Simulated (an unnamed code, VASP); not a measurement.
**Cs2Cl3: VASP beside the unnamed code**

File INCAR:

```
SYSTEM = Cs2Cl3
ALGO = Normal ; EDIFF = 1E-6
EDIFFG = -0.01 ; ENCUT = 600
GGA = PE ; IBRION = 2
ISIF = 3 ; ISMEAR = 0
LASPH = .True. ; LCHARG = .False.
LREAL = .False. ; LWAVE = .False.
NELM = 60 ; NSW = 100
PREC = Accurate ; SIGMA = 0.1
```

KPOINTS

```
k-points
0
Gamma
  6 6 6
  0 0 0
```

The input POSCAR:

```
Cs2Cl3
1.0
    5.9915913752      0.0000000000      0.0000000000
   -2.9957956876      5.1888703400      0.0000000000
    0.0000000000      0.0000000000      7.0519196653
Cs Cl
2 3
Direct
    0.3333333333      0.6666666667      0.2216042971
    0.6666666667      0.3333333333      0.7783957029
    0.0000000000      0.0000000000      0.0000000000
    0.3333333333      0.6666666667      0.7171123963
    0.6666666667      0.3333333333      0.2828876037
```

Input for the unnamed code:

```yaml
crystal:
  lattice:
    - [5.9915913752, 0.0, 0.0]
    - [-2.9957956876, 5.18887034, 0.0]
    - [0.0, 0.0, 7.0519196653]
  atoms:
    - { symbol: Cs, position: [0.3333333333, 0.6666666667, 0.2216042971] }
    - { symbol: Cs, position: [0.6666666667, 0.3333333333, 0.7783957029] }
    - { symbol: Cl, position: [0.0, 0.0, 0.0] }
    - { symbol: Cl, position: [0.3333333333, 0.6666666667, 0.7171123963] }
    - { symbol: Cl, position: [0.6666666667, 0.3333333333, 0.2828876037] }
basis:
  ecutwfc: 420
kpoints:
  mp_grid: { grid: [6, 6, 6] }
hamiltonian:
  xc: pbe
scf:
  occupations: { method: gaussian, width: 0.1 }
output:
  forces: true
  stress: true
  eigenvalues: true
relax:
  adjacent_minimum: "off"
  f_tol: 0.01
  max_steps: 80
  cell: { stress_tol: 0.05 }
```

Alike in both runs: task relaxation of cell and atoms; functional PBE; k mesh 6 × 6 × 6; occupations gaussian, width 0.1 eV; no spin polarisation.

```csv
,VASP,unnamed code
version,VASP 6.6.1,unnamed code
potentials or method,"VASP PAW PBE potentials, release 64 (Cs_sv, Cl)","scalar-relativistic, plane waves, PAW"
plane-wave cutoff (eV),600,420
valence electrons in the cell,39,39
```

VASP gave:

* gap on the k mesh at the Fermi level, each at its own relaxed structure (eV): none
* relaxed volume (Å³/atom): 44.37
* relaxed length of the cell vector where the two differ most in proportion (Å): 5.979

Estimate the unnamed code's values.

gap on the k mesh at the Fermi level, each at its own relaxed structure (eV): none; relaxed volume (Å³/atom): 44.22; relaxed length of the cell vector where the two differ most in proportion (Å): 5.971.

A gap of «none» marks a metal or a gap that the smearing closes.

Neither program's run includes spin-orbit coupling.

Cost of the runs:

- unnamed code: 18 s of wall time on 1 thread of an AMD EPYC 9B45 (Zen 5), started by `dft run input.yaml --threads 1 --pin off --max-ram 2560MiB --backend cpu --events-out ev --progress --plain --runs-dir out`.

Each run was timed once on a shared host, so it is rough. The unnamed code's time covers its whole relaxation, of 5 steps. The unnamed code was a development build.
